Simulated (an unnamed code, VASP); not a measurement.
## ZrS2 in VASP and in the unnamed code

File INCAR:

```
ALGO = Normal
DIPOL = 0.5 0.5 0.500
EDIFF = 1E-6
ENCUT = 400
GGA = PE
GGA_COMPAT = False
IDIPOL = 3
ISIF = 2
ISMEAR = 0
IVDW = 12
LASPH = True
LCHARG = False
LDIPOL = True
LREAL = False
LWAVE = False
NBANDS = 19
NELM = 120
NELMDL = -8
PREC = Accurate
SIGMA = 0.02
```

KPOINTS

```
k-points
0
Gamma
  9 9 1
```

File POSCAR:

```
ZrS2
1.0
    3.7100000000      0.0000000000      0.0000000000
   -1.8550000000      3.2129542480      0.0000000000
    0.0000000000      0.0000000000     32.0000000000
Zr S
1 2
Direct
    0.0000000000      0.0000000000      0.5000000000
    0.3333333333      0.6666666667      0.5465781250
    0.6666666667      0.3333333333      0.4534218750
```

Input for the unnamed code:

```yaml
crystal:
  lattice:
    - [3.71, 0.0, 0.0]
    - [-1.855, 3.212954248, 0.0]
    - [0.0, 0.0, 32.0]
  atoms:
    - { symbol: Zr, position: [0.0, 0.0, 0.5] }
    - { symbol: S, position: [0.3333333333, 0.6666666667, 0.546578125] }
    - { symbol: S, position: [0.6666666667, 0.3333333333, 0.453421875] }
  periodic: [true, true, false]
basis:
  ecutwfc: 420
kpoints:
  mp_grid: { grid: [9, 9, 1] }
hamiltonian:
  xc: pbe
  pseudopotentials: { kind: paw, paw: { folder: soft_1 } }
  dispersion: d3bj
scf:
  occupations: { method: gaussian, width: 0.02 }
output:
  forces: true
  stress: true
  eigenvalues: true
```

Alike in both runs: task single point; functional PBE; dispersion D3(BJ); k mesh 9 × 9 × 1; occupations gaussian, width 0.02 eV; no spin polarisation.

|  | VASP | unnamed code |
| --- | --- | --- |
| version | VASP 6.6.1 | unnamed code |
| potentials or method | VASP PAW PBE potentials, release 64 (Zr_sv, S), cutoff 400 eV | scalar-relativistic, plane waves, PAW |
| valence electrons in the cell | 24 | 24 |

The unnamed code gave:

```
gap on the k mesh at the Fermi level (eV) : 1.13
least direct gap on the mesh (eV)         : 1.67
rms of the force components (eV/Å)        : 0.299
```

Question: Estimate VASP's values.

Answer: gap on the k mesh at the Fermi level (eV): 1.13; least direct gap on the mesh (eV): 1.67; rms of the force components (eV/Å): 0.296.

Atom by atom the forces differ by 0.003 eV/Å (rms over components).

Run times:

|  | VASP | unnamed code |
| --- | --- | --- |
| wall time | not given | 7.6 s |
| run on | 1 core | 1 thread |
| processor | Intel Xeon Platinum 8488C (Sapphire Rapids) | Intel Xeon Platinum 8259CL (Skylake/Cascade Lake) |
| launch command | `mpirun -np 1 vasp_std > vasp.out` | `dft run input.yaml --threads 1 --pin off --max-ram 3072MiB --backend cpu --events-out ev --progress --plain --runs-dir out` |

Each time is that of a single run on a shared host, so it is rough. A run may also have computed things that aren't shown. The unnamed code was a development build. These times show the scale of the cost.
